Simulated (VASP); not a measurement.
# TaTe: single point with PBEsol

The system is TaTe.

```
Ta Te
1.0
     0.00000    3.12643    3.12643
     3.12643    0.00000    3.12643
     3.12643    3.12643    0.00000
Ta Te
1 1
Cartesian
  0.0000 0.0000 0.0000
  1.5632 1.5632 1.5632
```

- Program: VASP 6.6.1
- Task: single point
- Functional: PBEsol
- Potentials or basis: VASP PAW PBE potentials, release 64 (Ta_pv, Te)
- Cutoff: 500 eV
- k mesh: 8 × 8 × 8
- Occupations: gaussian, width 0.05 eV
- Spin: collinear spin
- Starting moments: [1.3, 0.0] μB

* Pressure: -0.6 GPa
* Net moment: 1.98 μB per cell
* Site moments: Ta +1.34; Te -0.02 μB
* Valence electrons inside the program's atomic spheres: Ta 8.81; Te 3.53

Levels at points of the mesh, in eV from the Fermi level:
Spin up:
| k point | band 7 | band 8 | band 9 | band 10 | band 11 | band 12 |
| --- | --- | --- | --- | --- | --- | --- |
| (0.00, 0.00, 0.00) | -4.15 | -0.50 | -0.50 | 0.62 | 4.23 | 4.23 |
| (0.50, 0.00, 0.00) | -3.89 | -0.32 | -0.22 | -0.22 | 1.95 | 1.95 |
| (0.50, 0.50, 0.00) | -3.46 | -1.40 | -0.84 | 0.10 | 0.69 | 0.69 |
Spin down:
| k point | band 4 | band 5 | band 6 | band 7 | band 8 | band 9 | band 10 | band 11 |
| --- | --- | --- | --- | --- | --- | --- | --- | --- |
| (0.00, 0.00, 0.00) | -12.78 | -3.74 | -3.74 | -3.74 | 0.83 | 0.83 | 1.14 | 4.74 |
| (0.50, 0.00, 0.00) | -12.07 | -5.20 | -3.47 | -3.47 | 0.52 | 1.05 | 1.05 | 2.61 |
| (0.50, 0.50, 0.00) | -11.81 | -5.44 | -3.17 | -3.17 | -0.76 | 0.33 | 1.52 | 1.52 |

Wall time 76 s on 1 thread of Intel Xeon 8481C (shared host), peak memory 0.23 GiB.

Caveat: the PAW data sets were made with another functional, which shifts forces and pressure a little; spin-orbit coupling is left out, which moves the levels of the heavy elements.
